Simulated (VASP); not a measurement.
Here is a VASP 6.6.1 calculation.

Contents of INCAR:

```
SYSTEM = Ti
ALGO = Normal
EDIFF = 1E-6
ENCUT = 500
GGA = PS
GGA_COMPAT = .FALSE.
ISIF = 2
ISMEAR = 0
LASPH = .TRUE.
LCHARG = .FALSE.
LREAL = .FALSE.
LWAVE = .FALSE.
NBANDS = 25
NELM = 120
PREC = Accurate
SIGMA = 0.1
```

KPOINTS

```
k-points
0
G
  6 6 6
  0 0 0
```

File POSCAR:

```
Ti
1.0
    4.5673748300      0.0000000000      0.0000000000
   -2.2836874200      3.9554626300      0.0000000000
    0.0000000000      0.0000000000      2.8262442700
Ti
3
Direct
    0.0000000000      0.0000000000      0.0000000000
    0.3333333300      0.6666666700      0.5000000000
    0.6666666700      0.3333333300      0.5000000000
```

Potentials or basis: VASP PAW PBE potentials, release 64 (Ti_sv).

The run is started by

```bash
$ cat potpaw_PBE.64/Ti_sv/POTCAR > POTCAR
$ mpirun -np 1 vasp_std > vasp.out
```

Estimate the band gap on the k mesh.

zero (bands 18 and 19 overlap by 0.23 eV).

What does it give for the pressure?

-3.8 GPa.

Stress tensor (GPa, compression positive):
```
-3.84  0.00  0.00
 0.00 -3.84  0.00
 0.00  0.00 -3.71
```

Caveat: the k points lie up to 0.37 Å⁻¹ apart; the PAW data sets were made with another functional, which shifts forces and pressure a little.

Run time: the PBEsol single point behind this (3 atoms in its input) took 30 s (wall time) on one MPI rank of Intel Xeon 8481C. The host was shared with other jobs.
